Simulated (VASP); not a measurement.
# C in VASP: single point with PBE+D3(BJ)

Aim: the single point of C with PBE+D3(BJ).

Program: VASP 6.6.1. These are calculated values, not measurements. Logs are shortened: lines on timing, memory, paths and dates and some standing lists are left out, and cuts for length are marked.

## 1. The cell of the first run

The cell holds a slab with vacuum, 4 atoms: a = 2.466 Å, b = 2.466 Å, c = 17.500 Å, α = 90.00°, β = 90.00°, γ = 120.00°.

## 2. Single point, PBE+D3(BJ)

INCAR

```
  PREC = Accurate
  ENCUT = 520
  EDIFF = 1E-6
  ISMEAR = 0
  SIGMA = 0.1
  LREAL = F
  LASPH = T
  NELM = 120
  ALGO = Normal
  ISIF = 2
  LWAVE = F
  LCHARG = F
  LDIPOL = T
  IDIPOL = 3
  DIPOL = 0.5 0.5 0.359
  GGA = PE
  IVDW = 12
  NBANDS = 16
  GGA_COMPAT = F
  NELMDL = -8
```

KPOINTS

```
regular mesh
0
Gamma
  15 15 1
```

POSCAR

```
C
1.0
    2.4657189597      0.0000000000      0.0000000000
   -1.2328594799      2.1353752577      0.0000000000
    0.0000000000      0.0000000000     17.5000000000
C
4
Direct
    0.3333333333      0.6666666667      0.2571428571
    0.6666666667      0.3333333333      0.2571428571
    0.5000000000      1.0000000000      0.4605714286
    0.8333333333      0.6666666667      0.4605714286
```

Potentials or basis: VASP PAW PBE potentials, release 64 (C).

Launch:

```sh
cat potpaw_PBE.64/C/POTCAR > POTCAR
mpirun -np 1 vasp_std > vasp.out
```

OUTCAR:

```text
PREC = Accurate
   ENCUT = 520
   EDIFF = 1E-6
   ISMEAR = 0
   LREAL = F
   LASPH = T
   NELM = 120
   ISIF = 2
   GGA = PE
   IVDW = 12
   NELMDL = -8
 IVDW          = 12

 ion  position               nearest neighbor table
   1  0.333  0.667  0.257-   2 1.42   2 1.42   2 1.42
   2  0.667  0.333  0.257-   1 1.42   1 1.42   1 1.42
   3  0.500  0.000  0.461-   4 1.42   4 1.42   4 1.42
   4  0.833  0.667  0.461-   3 1.42   3 1.42   3 1.42

  LATTYP: Found a hexagonal cell.
 ALAT       =     2.4657189597
 C/A-ratio  =     7.0973214247

  Lattice vectors:

 A1 = (   2.4657189597,   0.0000000000,   0.0000000000)
 A2 = (  -1.2328594799,   2.1353752577,   0.0000000000)
 A3 = (   0.0000000000,   0.0000000000,  17.5000000000)

Analysis of symmetry for initial positions (statically):
=====================================================================
 Subroutine PRICEL returns:
 Original cell was already a primitive cell.

 Routine SETGRP: Setting up the symmetry group for a
 hexagonal supercell.

 Subroutine GETGRP returns: Found  4 space group operations
 (whereof  2 operations were pure point group operations)
 out of a pool of 24 trial point group operations.

The static configuration has the point symmetry C_1h.
 The point group associated with its full space group is C_2h.

Analysis of symmetry for dynamics (positions and initial velocities):
=====================================================================
 Subroutine PRICEL returns:
 Original cell was already a primitive cell.

 Routine SETGRP: Setting up the symmetry group for a
 hexagonal supercell.

 Subroutine GETGRP returns: Found  4 space group operations
 (whereof  2 operations were pure point group operations)
 out of a pool of 24 trial point group operations.

The dynamic configuration has the point symmetry C_1h.
 The point group associated with its full space group is C_2h.

 Subroutine INISYM returns: Found  4 space group operations
 (whereof  2 operations are pure point group operations),
 and found     1 'primitive' translations

----------------------------------------------------------------------------------------

                                     Primitive cell

  volume of cell :      92.1416

  direct lattice vectors                    reciprocal lattice vectors
     2.465718960  0.000000000  0.000000000     0.405561224  0.234150882  0.000000000
    -1.232859480  2.135375258  0.000000000     0.000000000  0.468301764  0.000000000
     0.000000000  0.000000000 17.500000000     0.000000000  0.000000000  0.057142857

  length of vectors
     2.465718960  2.465718960 17.500000000     0.468301764  0.468301764  0.057142857

  position of ions in fractional coordinates (direct lattice)
     0.333333333  0.666666667  0.257142857
     0.666666667  0.333333333  0.257142857
     0.500000000  0.000000000  0.460571429
     0.833333333  0.666666667  0.460571429

  ion indices of the primitive-cell ions
   primitive index   ion index
                 1           1
                 2           2
                 3           3
                 4           4

----------------------------------------------------------------------------------------

 KPOINTS: regular mesh

Automatic generation of k-mesh.
 Grid dimensions read from file:
 generate k-points for:   15   15    1

 Generating k-lattice:

  Cartesian coordinates                     Fractional coordinates (reciprocal lattice)
     0.027037415  0.015610059  0.000000000     0.066666667  0.000000000  0.000000000
     0.000000000  0.031220118  0.000000000     0.000000000  0.066666667  0.000000000
     0.000000000  0.000000000  0.057142857     0.000000000  0.000000000  1.000000000

  Length of vectors
     0.031220118  0.031220118  0.057142857

  Shift w.r.t. Gamma in fractional coordinates (k-lattice)
     0.000000000  0.000000000  0.000000000

 Subroutine IBZKPT returns following result:
 ===========================================

 Found     64 irreducible k-points:

 Following reciprocal coordinates:
            Coordinates               Weight
  0.000000  0.000000  0.000000      1.000000
  0.066667 -0.000000  0.000000      4.000000
  0.000000  0.066667  0.000000      2.000000
  0.133333 -0.000000  0.000000      4.000000
  0.000000  0.133333  0.000000      2.000000
  0.200000  0.000000  0.000000      4.000000
[... 16 lines left out ...]
 -0.266667  0.200000  0.000000      4.000000
  0.266667  0.066667  0.000000      4.000000
 [... further k-points ...]
   k-points           NKPTS =     64   k-points in BZ     NKDIM =     64   number of bands    NBANDS=     16
   number of dos      NEDOS =    301   number of ions     NIONS =      4
   total plane-waves  NPLWV =  45360
   dimension x,y,z NGX =    18 NGY =   18 NGZ =  140
   dimension x,y,z NGXF=    36 NGYF=   36 NGZF=  280
   ions per type =               4
   NGX,Y,Z   is equivalent  to a cutoff of  12.14, 12.14, 13.30 a.u.
   NGXF,Y,Z  is equivalent  to a cutoff of  24.27, 24.27, 26.60 a.u.
 SYSTEM =  unknown system
   PREC   = accura    normal or accurate (medium, high low for compatibility)
   ISTART =      0    job   : 0-new  1-cont  2-samecut
   ICHARG =      2    charge: 1-file 2-atom 10-const
   ISPIN  =      1    spin polarized calculation?
   LNONCOLLINEAR =      F non collinear calculations
   LSORBIT =      F    spin-orbit coupling
   LASPH  =      T    aspherical Exc in radial PAW
   ENCUT  =  520.0 eV  38.22 Ry    6.18 a.u.   4.58  4.58 32.54*2*pi/ulx,y,z
   NELM   =    120;   NELMIN=  2; NELMDL= -8     # of ELM steps
   EDIFF  = 0.1E-05   stopping-criterion for ELM
   LREAL  =      F    real-space projection
   EDIFFG = 0.1E-04   stopping-criterion for IOM
   NSW    =      0    number of steps for IOM
   IBRION =     -1    ionic relax: 0-MD 1-quasi-New 2-CG
   NFREE  =      0    steps in history (QN), initial steepest desc. (CG)
   ISIF   =      2    stress and relaxation
   ISYM   =      2    0-nonsym 1-usesym 2-fastsym
   POTIM  = 0.5000    time-step for ionic-motion
   TEBEG  =    0.0;   TEEND  =   0.0 temperature during run
   PSTRESS=    0.0 pullay stress
   NELECT =      16.0000    total number of electrons
   NUPDOWN=      -1.0000    fix difference up-down
   EMIN   =  10.00;   EMAX   =-10.00  energy-range for DOS
   EFERMI =   0.00;   METHOD = LEGACY
   ISMEAR =     0;   SIGMA  =   0.10  broadening in eV -4-tet -1-fermi 0-gaus
   EFERMI_NEDOS =   21; number of points for ismear=-14 and -15
   IALGO  =     38    algorithm
   IMIX   =      4    mixing-type and parameters
     AMIX     =   0.40;   BMIX     =  1.00
     AMIX_MAG =   1.60;   BMIX_MAG =  1.00
  volume/ion in A,a.u.               =      23.04       155.45
  Fermi-wavevector in a.u.,A,eV,Ry     =   0.913334  1.725951 11.349690  0.834179
  Thomas-Fermi vector in A             =   2.037833
   LORBIT       =      0    0 simple, 1 ext, 2 COOP (PROOUT), +10 PAW based schemes
   GGA     = PE    functional components
   LHFCALC =     F    Hartree Fock is set to
   AEXX    =    0.0000 exact exchange contribution
   IVDW    =    12    specifies the selected vdW correction
   LEPSILON=     F    determine dielectric tensor
   LRPA    =     F    only Hartree local field effects (RPA)
 non-spin polarized calculation
 Gauss-broadening in eV      SIGMA  =   0.10
  energy-cutoff  :      520.00
  volume of cell :       92.14
 maximum number of plane-waves:      2521
   NGX =  9   NGY =  9   NGZ = 65

 dipolmoment           0.000000      0.000000      0.000147 electrons x Angstroem

 number of electron      15.9999998 magnetization

 dipolmoment           0.000000      0.000000     -0.000001 electrons x Angstroem

 Free energy of the ion-electron system (eV)
  ---------------------------------------------------
  ext. energy  EPLUGINS =         0.00000000
  ---------------------------------------------------
  free energy    TOTEN  =       -36.88472195 eV

  energy without entropy =      -36.88462926  energy(sigma->0) =      -36.88467560

 E-fermi :  -0.8261     XC(G=0):  -4.4691

 val. band max:       -0.9820388733   @ k =   0.3333   0.3333   0.0000
 cond. band min:      -0.6704510184   @ k =   0.3333   0.3333   0.0000
 fundamental gap:      0.3115878549
 Fermi energy:        -0.8260623648

 k-point     1 :       0.0000    0.0000    0.0000
  band No.  band energies     occupation
      1     -20.3906      2.00000
      2     -20.2968      2.00000
      3      -8.7934      2.00000
      4      -8.0762      2.00000
      5      -3.8644      2.00000
      6      -3.8626      2.00000
[... 8 lines left out ...]
     15       7.4882      0.00000
     16       7.4931      0.00000

 k-point     2 :       0.0667   -0.0000    0.0000
  band No.  band energies     occupation
      1     -20.2852      2.00000
      2     -20.1921      2.00000
      3      -8.6666      2.00000
      4      -7.9524      2.00000
      5      -4.2902      2.00000
      6      -4.2826      2.00000
[... 8 lines left out ...]
     15       7.5470      0.00000
     16       7.9416      0.00000

 k-point     3 :       0.0000    0.0667    0.0000
  band No.  band energies     occupation
      1     -20.2852      2.00000
      2     -20.1921      2.00000
      3      -8.6666      2.00000
      4      -7.9524      2.00000
      5      -4.2901      2.00000
      6      -4.2824      2.00000
[... 8 lines left out ...]
     15       7.5535      0.00000
     16       7.9341      0.00000
[... 362 lines left out ...]
 k-point    23 :      -0.2667    0.2000    0.0000
  band No.  band energies     occupation
      1     -19.0307      2.00000
      2     -18.9449      2.00000
      3      -7.8513      2.00000
      4      -7.8263      2.00000
      5      -7.1729      2.00000
      6      -6.4979      2.00000
[... 8 lines left out ...]
     15       7.5546      0.00000
     16       7.7772      0.00000

 k-point    24 :       0.2667    0.0667    0.0000
  band No.  band energies     occupation
      1     -18.2060      2.00000
      2     -18.1251      2.00000
      3      -9.5729      2.00000
      4      -9.5372      2.00000
      5      -6.6718      2.00000
      6      -6.6612      2.00000
[... 8 lines left out ...]
     15       7.4972      0.00000
     16       8.3568      0.00000

 [... further k-points ...]

------------------------ aborting loop because EDIFF is reached ----------------------------------------

 vacuum level on the upper side and lower side of the slab       (xc-potential included)        -0.167        -0.169

 Edisp (eV)   -0.46036

 E8    (eV) :    -0.1368

  FORCE on cell =-STRESS in cart. coord.  units (eV):
  Direction    XX          YY          ZZ          XY          YZ          ZX
  --------------------------------------------------------------------------------------
  -------------------------------------------------------------------------------------
  Total       0.10897     0.12506    -0.09767    -0.00000     0.04091    -0.00000
  in kB       1.89478     2.17464    -1.69833    -0.00000     0.71141    -0.00000
  external pressure =        0.79 kB  Pullay stress =        0.00 kB

 VOLUME and BASIS-vectors are now :
 -----------------------------------------------------------------------------
  energy-cutoff  :      520.00
  volume of cell :       92.14
      direct lattice vectors                 reciprocal lattice vectors
     2.465718960  0.000000000  0.000000000     0.405561224  0.234150882  0.000000000
    -1.232859480  2.135375258  0.000000000     0.000000000  0.468301764  0.000000000
     0.000000000  0.000000000 17.500000000     0.000000000  0.000000000  0.057142857

 POSITION                                       TOTAL-FORCE (eV/Angst)
 -----------------------------------------------------------------------------------
     -0.00000      1.42358      4.50000         0.000000     -0.005321      0.008568
      1.23286      0.71179      4.50000         0.000000     -0.006168      0.011729
      1.23286      0.00000      8.06000        -0.000000      0.006168     -0.011729
      1.23286      1.42358      8.06000        -0.000000      0.005321     -0.008568
 -----------------------------------------------------------------------------------
    total drift:                                0.000000     -0.000000     -0.000037

  FREE ENERGIE OF THE ION-ELECTRON SYSTEM (eV)
  ---------------------------------------------------
  free  energy   TOTEN  =       -37.3450860098 eV

  energy  without entropy=      -37.3449933181  energy(sigma->0) =      -37.34503966

 vacuum level on the upper side and lower side of the slab         3.330         3.329
```

Wall time 2 min (1 thread of Intel Xeon (Emerald Rapids), shared host); peak memory 0.24 GiB.

What came out:

| Property | Result |
| --- | --- |
| Free energy | -37.3451 eV |
| Largest force | 0.013 eV/Å |
| Dispersion energy per atom | -0.115 eV |

Forces on the atoms (eV/Å):
```
C    0.000 -0.005  0.009
C    0.000 -0.006  0.012
C    0.000  0.006 -0.012
C    0.000  0.005 -0.009
```
